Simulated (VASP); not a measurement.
Al3InN4, 8 atoms in the cell. It takes space group Pm (No. 6, monoclinic). Conventional cell: a = 5.194 Å, b = 3.200 Å, c = 5.589 Å, α = 90.00°, β = 90.32°, γ = 90.00°. Within 2.8 Å of In (site symmetry m) lie 4 N at 2.08 to 2.15 Å. Al (site symmetry m) has 4 N at 1.84 to 1.93 Å within 2.4 Å. Within 2.5 Å of Al (site symmetry m) lie 4 N at 1.92 to 1.95 Å. Within 2.5 Å of Al (site symmetry m) lie 4 N at 1.86 to 1.95 Å. N (site symmetry m) has 3 Al at 1.93 to 1.94 Å and 1 In at 2.15 Å within 2.6 Å. N (site symmetry m) has 4 Al at 1.93 to 1.95 Å within 2.6 Å. Within 2.5 Å of N (site symmetry m) lie 3 Al at 1.90 to 1.92 Å and 1 In at 2.12 Å. N (site symmetry m) has 2 Al at 1.84 to 1.86 Å and 2 In at 2.08 Å within 2.4 Å. 

```yaml
Program: VASP 6.6.1
Task: single point
Functional: PBEsol
Potentials_or_basis: VASP PAW PBE potentials, release 64 (In_d, Al, N)
Cutoff: 520 eV
k_mesh: 8 × 6 × 6
Occupations: gaussian, width 0.01 eV
Spin: no spin polarisation
Dipole_correction: no
Further_INCAR_settings: ALGO = Normal; EDIFF = 1e-06; NBANDS = 31
```

Potentials or basis: VASP PAW PBE potentials, release 64 (In_d, Al, N).

Launch:

```console
$ cat potpaw_PBE.64/In_d/POTCAR potpaw_PBE.64/Al/POTCAR potpaw_PBE.64/N/POTCAR > POTCAR
$ mpirun -np 1 vasp_std > vasp.out
```

Hardware: 1 thread of Intel(R) Xeon(R) 6975P-C (Granite Rapids) (shared host).

Problem. Estimate the wall time of this run.

Solution. It took 97 s on 1 thread of Intel(R) Xeon(R) 6975P-C (Granite Rapids), on a shared host, peak memory 0.36 GiB. Counts: scf iterations 14, k points 100.
